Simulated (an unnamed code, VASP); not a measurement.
**Two plane-wave programs on SiO2**

INCAR

```
PREC = Accurate
ENCUT = 910
EDIFF = 1E-6
ISMEAR = 0
SIGMA = 0.05
LREAL = False
LASPH = True
NELM = 120
ALGO = Normal
ISIF = 2
LWAVE = False
LCHARG = False
GGA = CA
NBANDS = 25
GGA_COMPAT = False
```

The input KPOINTS:

```
Automatic mesh
0
Gamma
  6 6 10
```

POSCAR

```
SiO2
1.0
    4.5072756264      0.0000000000      0.0000000000
    0.0000000000      4.5072756264      0.0000000000
    0.0000000000      0.0000000000      2.4064344569
Si O
2 4
Direct
    0.5000000000      0.5000000000      0.5000000000
    0.0000000000      0.0000000000      0.0000000000
    0.6944252994      0.6944252994      0.0000000000
    0.1944252994      0.8055747006      0.5000000000
    0.3055747006      0.3055747006      0.0000000000
    0.8055747006      0.1944252994      0.5000000000
```

Input for the unnamed code:

```yaml
crystal:
  lattice:
    - [4.5072756264, 0.0, 0.0]
    - [0.0, 4.5072756264, 0.0]
    - [0.0, 0.0, 2.4064344569]
  atoms:
    - { symbol: Si, position: [0.5, 0.5, 0.5] }
    - { symbol: Si, position: [0.0, 0.0, 0.0] }
    - { symbol: O, position: [0.6944252994, 0.6944252994, 0.0] }
    - { symbol: O, position: [0.1944252994, 0.8055747006, 0.5] }
    - { symbol: O, position: [0.3055747006, 0.3055747006, 0.0] }
    - { symbol: O, position: [0.8055747006, 0.1944252994, 0.5] }
basis:
  ecutwfc: 520.0
kpoints:
  mp_grid: { grid: [6, 6, 10] }
hamiltonian:
  xc: lda
  pseudopotentials: { kind: paw, paw: { folder: soft_1 } }
scf:
  occupations: { method: gaussian, width: 0.05 }
output:
  forces: true
  stress: true
  eigenvalues: true
```

Alike in both runs: task single point; functional LDA; k mesh 6 × 6 × 10; occupations gaussian, width 0.05 eV; no spin polarisation.

|  | VASP | unnamed code |
| --- | --- | --- |
| version | VASP 6.6.1 | unnamed code |
| potentials or method | VASP PAW LDA potentials, release 64 (Si, O_h), cutoff 910 eV | scalar-relativistic, plane waves, PAW |
| valence electrons in the cell | 32 | 32 |

|  | VASP | unnamed code | unnamed code less VASP |
| --- | --- | --- | --- |
| gap on the k mesh at the Fermi level (eV) | 4.77 | 4.77 | +0.001 |
| least direct gap on the mesh (eV) | 4.77 | 4.77 | +0.001 |
| rms of the force components (eV/Å) | 0.886 | 0.912 | +0.0258 |

LDA's correlation is that of Perdew and Zunger in VASP and of Perdew and Wang (1992) in the unnamed code. Atom by atom the forces differ by 0.026 eV/Å (rms over components).

Noted on VASP's run: the cutoff is short for stress, so the pressure is rough.

How long it took:

- unnamed code: 5.3 s of wall time on 2 threads of an Arm Neoverse N1, started by `dft run input.yaml --threads 2 --pin off --max-ram 4096MiB --backend cpu --events-out ev --progress --plain --runs-dir out`.

Each time is that of a single run on a shared host, so it is rough. A run may also have computed things that aren't shown. The unnamed code was a development build.
